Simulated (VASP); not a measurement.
# BeTeSe4 (I-4) in VASP: notebook

Aim: see how the results for BeTeSe4 move with the level of theory and the settings. Levels: PBEsol, r2SCAN+rVV10. Tasks: single point.

All numbers are computed with VASP 6.6.1; they aren't measurements. Logs are shortened: lines on timing, memory, paths and dates and some standing lists are left out, and cuts for length are marked.

## Step 1: The cell of the first run

Symmetry: I-4, No. 82, tetragonal system. Conventional cell: a = 5.212 Å, b = 5.212 Å, c = 10.514 Å, α = 90.00°, β = 90.00°, γ = 90.00°. Within 2.9 Å of Be (site symmetry -4) lie 4 Se at 2.23 Å. Te (site symmetry -4) has 4 Se at 2.59 Å within 3.4 Å. Within 2.9 Å of Se (site symmetry 1) lie 1 Be at 2.23 Å and 1 Te at 2.59 Å.

## Step 2: Single point, PBEsol

INCAR

```
PREC     = Accurate       # precision mode
ENCUT    = 600            # plane-wave cutoff, eV
EDIFF    = 1E-6           # SCF threshold, eV
ISMEAR   = -1             # smearing method
SIGMA    = 0.03           # smearing width, eV
LREAL    = False          # projectors in reciprocal space
LASPH    = True           # aspherical terms in the spheres
NELM     = 120            # most SCF steps
ALGO     = Normal         # electronic algorithm
ISIF     = 2              # what is computed and relaxed
LWAVE    = False          # write WAVECAR
LCHARG   = False          # write CHGCAR
GGA      = PS             # functional
NBANDS   = 25             # bands
GGA_COMPAT= False
```

KPOINTS

```
Automatic mesh
0
Gamma
  6 6 6
```

POSCAR

```
BeTeSe4
1.0
   -2.6061252906      2.6061252906      5.2571755385
    2.6061252906     -2.6061252906      5.2571755385
    2.6061252906      2.6061252906     -5.2571755385
Be Te Se
1 1 4
Direct
    0.0000000000      0.0000000000      0.0000000000
    0.7500000000      0.2500000000      0.5000000000
    0.1939093063      0.6628690434      1.0544539286
    0.6084151149      0.1394553777     -0.0544539286
    0.8605446223      0.8060906937      0.4689597371
    0.3371309566      0.3915848851      0.5310402629
```

Potentials or basis: VASP PAW PBE potentials, release 64 (Be, Te, Se).

Command:

```
cat potpaw_PBE.64/Be/POTCAR potpaw_PBE.64/Te/POTCAR potpaw_PBE.64/Se/POTCAR > POTCAR
mpirun -np 1 vasp_std > vasp.out
```

OUTCAR:

```text
PREC = Accurate
   ENCUT = 600
   EDIFF = 1E-6
   ISMEAR = -1
   LREAL = False
   LASPH = True
   NELM = 120
   ISIF = 2
   GGA = PS

 ion  position               nearest neighbor table
   1  0.000  0.000  0.000-   4 2.23   6 2.23   3 2.23   5 2.23
   2  0.750  0.250  0.500-   3 2.59   5 2.59   6 2.59   4 2.59
   3  0.194  0.663  0.054-   1 2.23   2 2.59
   4  0.608  0.139  0.946-   1 2.23   2 2.59
   5  0.861  0.806  0.469-   1 2.23   2 2.59
   6  0.337  0.392  0.531-   1 2.23   2 2.59

  LATTYP: Found a body centered tetragonal cell.
 ALAT       =     5.2122505812
 C/A-ratio  =     2.0172382185

  Lattice vectors:

 A1 = (  -2.6061252906,   2.6061252906,   5.2571755385)
 A2 = (   2.6061252906,  -2.6061252906,   5.2571755385)
 A3 = (   2.6061252906,   2.6061252906,  -5.2571755385)

Analysis of symmetry for initial positions (statically):
=====================================================================
 Subroutine PRICEL returns:
 Original cell was already a primitive cell.

 Routine SETGRP: Setting up the symmetry group for a
 body centered tetragonal supercell.

 Subroutine GETGRP returns: Found  4 space group operations
 (whereof  4 operations were pure point group operations)
 out of a pool of 16 trial point group operations.

The static configuration has the point symmetry S_4 .

Analysis of symmetry for dynamics (positions and initial velocities):
=====================================================================
 Subroutine PRICEL returns:
 Original cell was already a primitive cell.

 Routine SETGRP: Setting up the symmetry group for a
 body centered tetragonal supercell.

 Subroutine GETGRP returns: Found  4 space group operations
 (whereof  4 operations were pure point group operations)
 out of a pool of 16 trial point group operations.

The dynamic configuration has the point symmetry S_4 .

 Subroutine INISYM returns: Found  4 space group operations
 (whereof  4 operations are pure point group operations),
 and found     1 'primitive' translations

----------------------------------------------------------------------------------------

                                     Primitive cell

  volume of cell :     142.8246

  direct lattice vectors                    reciprocal lattice vectors
    -2.606125291  2.606125291  5.257175539     0.000000000  0.191855703  0.095108104
     2.606125291 -2.606125291  5.257175539     0.191855703  0.000000000  0.095108104
     2.606125291  2.606125291 -5.257175539     0.191855703  0.191855703  0.000000000

  length of vectors
     6.420410634  6.420410634  6.420410634     0.214135850  0.214135850  0.271324937

  position of ions in fractional coordinates (direct lattice)
     0.000000000  0.000000000  0.000000000
     0.750000000  0.250000000  0.500000000
     0.193909306  0.662869043  0.054453929
     0.608415115  0.139455378  0.945546071
     0.860544622  0.806090694  0.468959737
     0.337130957  0.391584885  0.531040263

  ion indices of the primitive-cell ions
   primitive index   ion index
                 1           1
                 2           2
                 3           3
                 4           4
                 5           5
                 6           6

----------------------------------------------------------------------------------------

 KPOINTS: Automatic mesh

Automatic generation of k-mesh.
 Grid dimensions read from file:
 generate k-points for:    6    6    6

 Generating k-lattice:

  Cartesian coordinates                     Fractional coordinates (reciprocal lattice)
     0.000000000  0.031975951  0.015851351     0.166666667 -0.000000000  0.000000000
     0.031975951  0.000000000  0.015851351    -0.000000000  0.166666667  0.000000000
     0.031975951  0.031975951  0.000000000     0.000000000  0.000000000  0.166666667

  Length of vectors
     0.035689308  0.035689308  0.045220823

  Shift w.r.t. Gamma in fractional coordinates (k-lattice)
     0.000000000  0.000000000  0.000000000

 Subroutine IBZKPT returns following result:
 ===========================================

 Found     36 irreducible k-points:

 Following reciprocal coordinates:
            Coordinates               Weight
  0.000000  0.000000  0.000000      1.000000
  0.166667 -0.000000  0.000000      8.000000
  0.333333  0.000000  0.000000      8.000000
  0.500000  0.000000 -0.000000      4.000000
  0.166667  0.166667 -0.000000      8.000000
  0.333333  0.166667 -0.000000      8.000000
[... 16 lines left out ...]
  0.333333 -0.333333  0.166667      4.000000
 -0.166667  0.333333  0.166667      8.000000
 [... further k-points ...]
   k-points           NKPTS =     36   k-points in BZ     NKDIM =     36   number of bands    NBANDS=     25
   number of dos      NEDOS =    301   number of ions     NIONS =      6
   total plane-waves  NPLWV = 157464
   dimension x,y,z NGX =    54 NGY =   54 NGZ =   54
   dimension x,y,z NGXF=   108 NGYF=  108 NGZF=  108
   ions per type =               1   1   4
   NGX,Y,Z   is equivalent  to a cutoff of  13.98, 13.98, 13.98 a.u.
   NGXF,Y,Z  is equivalent  to a cutoff of  27.96, 27.96, 27.96 a.u.
 SYSTEM =  unknown system
   PREC   = accura    normal or accurate (medium, high low for compatibility)
   ISTART =      0    job   : 0-new  1-cont  2-samecut
   ICHARG =      2    charge: 1-file 2-atom 10-const
   ISPIN  =      1    spin polarized calculation?
   LNONCOLLINEAR =      F non collinear calculations
   LSORBIT =      F    spin-orbit coupling
   LASPH  =      T    aspherical Exc in radial PAW
   ENCUT  =  600.0 eV  44.10 Ry    6.64 a.u.  12.82 12.82 12.82*2*pi/ulx,y,z
   NELM   =    120;   NELMIN=  2; NELMDL= -5     # of ELM steps
   EDIFF  = 0.1E-05   stopping-criterion for ELM
   LREAL  =      F    real-space projection
   EDIFFG = 0.1E-04   stopping-criterion for IOM
   NSW    =      0    number of steps for IOM
   IBRION =     -1    ionic relax: 0-MD 1-quasi-New 2-CG
   NFREE  =      0    steps in history (QN), initial steepest desc. (CG)
   ISIF   =      2    stress and relaxation
   ISYM   =      2    0-nonsym 1-usesym 2-fastsym
   POTIM  = 0.5000    time-step for ionic-motion
   TEBEG  =    0.0;   TEEND  =   0.0 temperature during run
   PSTRESS=    0.0 pullay stress
   NELECT =      32.0000    total number of electrons
   NUPDOWN=      -1.0000    fix difference up-down
   EMIN   =  10.00;   EMAX   =-10.00  energy-range for DOS
   EFERMI =   0.00;   METHOD = LEGACY
   ISMEAR =    -1;   SIGMA  =   0.03  broadening in eV -4-tet -1-fermi 0-gaus
   EFERMI_NEDOS =   21; number of points for ismear=-14 and -15
   IALGO  =     38    algorithm
   IMIX   =      4    mixing-type and parameters
     AMIX     =   0.40;   BMIX     =  1.00
     AMIX_MAG =   1.60;   BMIX_MAG =  1.00
  volume/ion in A,a.u.               =      23.80       160.64
  Fermi-wavevector in a.u.,A,eV,Ry     =   0.994315  1.878982 13.451556  0.988661
  Thomas-Fermi vector in A             =   2.126257
   LORBIT       =      0    0 simple, 1 ext, 2 COOP (PROOUT), +10 PAW based schemes
   GGA     = PS    functional components
   LHFCALC =     F    Hartree Fock is set to
   AEXX    =    0.0000 exact exchange contribution
   IVDW    =     0    specifies the selected vdW correction
   LEPSILON=     F    determine dielectric tensor
   LRPA    =     F    only Hartree local field effects (RPA)
 non-spin polarized calculation
  energy-cutoff  :      600.00
  volume of cell :      142.82
 maximum number of plane-waves:      4805
 NGX is ok and might be reduce to    54
   NGX = 25   NGY = 25   NGZ = 25

 number of electron      32.0000000 magnetization

 Free energy of the ion-electron system (eV)
  ---------------------------------------------------
  ext. energy  EPLUGINS =         0.00000000
  ---------------------------------------------------
  free energy    TOTEN  =       -22.93128935 eV

  energy without entropy =      -22.92719199  energy(sigma->0) =      -22.92924067

 E-fermi :   3.9048     XC(G=0):  -9.4694

 val. band max:        3.8904383517   @ k =   0.5000   0.5000  -0.0000
 cond. band min:       3.9123959956   @ k =   0.5000   0.5000  -0.0000
 fundamental gap:      0.0219576440
 Fermi energy:         3.9048234962

 k-point     1 :       0.0000    0.0000    0.0000
  band No.  band energies     occupation
      1     -11.1579      2.00000
      2      -8.4888      2.00000
      3      -8.4888      2.00000
      4      -8.4433      2.00000
      5      -7.0630      2.00000
      6      -1.7958      2.00000
[... 17 lines left out ...]
     24       9.9459      0.00000
     25      10.9039      0.00000

 k-point     2 :       0.1667   -0.0000    0.0000
  band No.  band energies     occupation
      1     -11.0487      2.00000
      2      -8.6894      2.00000
      3      -8.6125      2.00000
      4      -8.4736      2.00000
      5      -6.8407      2.00000
      6      -1.7340      2.00000
[... 17 lines left out ...]
     24       9.9403      0.00000
     25      10.9589      0.00000

 k-point     3 :       0.3333    0.0000    0.0000
  band No.  band energies     occupation
      1     -10.7634      2.00000
      2      -9.1511      2.00000
      3      -8.8117      2.00000
      4      -8.5082      2.00000
      5      -6.4632      2.00000
      6      -1.5980      2.00000
[... 17 lines left out ...]
     24      10.0928      0.00000
     25      11.3127      0.00000

 k-point     4 :       0.5000    0.0000   -0.0000
  band No.  band energies     occupation
      1     -10.5449      2.00000
      2      -9.4519      2.00000
      3      -8.8945      2.00000
      4      -8.5244      2.00000
      5      -6.2910      2.00000
      6      -1.4798      2.00000
[... 17 lines left out ...]
     24      10.5560      0.00000
     25      10.8555      0.00000
[... 477 lines left out ...]
 k-point    22 :      -0.3333    0.3333    0.1667
  band No.  band energies     occupation
      1     -10.5130      2.00000
      2      -9.3103      2.00000
      3      -9.0390      2.00000
      4      -8.5195      2.00000
      5      -6.3935      2.00000
      6      -1.6341      2.00000
[... 17 lines left out ...]
     24      10.2945      0.00000
     25      10.8347      0.00000

 k-point    23 :       0.3333   -0.3333    0.1667
  band No.  band energies     occupation
      1     -10.5174      2.00000
      2      -9.2461      2.00000
      3      -9.0936      2.00000
      4      -8.5337      2.00000
      5      -6.3825      2.00000
      6      -1.6387      2.00000
[... 17 lines left out ...]
     24      10.4805      0.00000
     25      10.7273      0.00000

 k-point    24 :      -0.1667    0.3333    0.1667
  band No.  band energies     occupation
      1     -10.5513      2.00000
      2      -9.3610      2.00000
      3      -9.0460      2.00000
      4      -8.4596      2.00000
      5      -6.2852      2.00000
      6      -1.3806      2.00000
[... 17 lines left out ...]
     24      10.4578      0.00000
     25      11.0278      0.00000

 [... further k-points ...]
[... 5 lines left out ...]
  --------------------------------------------------------------------------------------
  -------------------------------------------------------------------------------------
  Total        0.1292625      0.1292625      0.1137630      0.0000014      0.0000000      0.0000000
  in kB        1.4500400      1.4500400      1.2761699      0.0000157      0.0000000      0.0000000
  external PRESSURE =       1.3920833 kB  Pullay stress =       0.0000000 kB

 VOLUME and BASIS-vectors are now :
 -----------------------------------------------------------------------------
  energy-cutoff  :      600.00
  volume of cell :      142.82
      direct lattice vectors                 reciprocal lattice vectors
    -2.606125291  2.606125291  5.257175539     0.000000000  0.191855703  0.095108104
     2.606125291 -2.606125291  5.257175539     0.191855703  0.000000000  0.095108104
     2.606125291  2.606125291 -5.257175539     0.191855703  0.191855703  0.000000000

 POSITION                                       TOTAL-FORCE (eV/Angst)
 -----------------------------------------------------------------------------------
      0.00000      0.00000      0.00000         0.000000      0.000000     -0.000000
     -0.00000      2.60613      2.62859         0.000000      0.000000     -0.000000
      1.36408     -1.08025      4.21796        -0.002512      0.019132     -0.001938
      1.24204      3.68638     -1.03922         0.002512     -0.019132     -0.001938
      1.08025      1.36408      6.29639        -0.019132     -0.002512      0.001938
      1.52587      1.24204      1.03922         0.019132      0.002512      0.001938
 -----------------------------------------------------------------------------------
    total drift:                                0.000000     -0.000000     -0.000000

  FREE ENERGIE OF THE ION-ELECTRON SYSTEM (eV)
  ---------------------------------------------------
  free  energy   TOTEN  =       -22.9312893548 eV

  energy  without entropy=      -22.9271919860  energy(sigma->0) =      -22.92924067
```

Wall time 6.9 min (1 thread of Oxide Virtual Turin-like, shared host); peak memory 0.45 GiB.

Results:

- Free energy: -22.9313 eV
- Pressure: 0.1 GPa
- Largest force: 0.019 eV/Å
- Band gap on the k mesh: zero (bands 16 and 17 overlap by 0.97 eV)

Forces on the atoms (eV/Å):
```
Be   0.000  0.000  0.000
Te   0.000  0.000  0.000
Se  -0.003  0.019 -0.002
Se   0.003 -0.019 -0.002
Se  -0.019 -0.003  0.002
Se   0.019  0.003  0.002
```

Caveat: the PAW data sets were made with another functional, which shifts forces and pressure a little; spin-orbit coupling is left out, which moves the levels of the heavy elements.

(Continued in part 2 of 2.)

The gap in the log of VASP goes by the Fermi energy; the results here count the filled bands.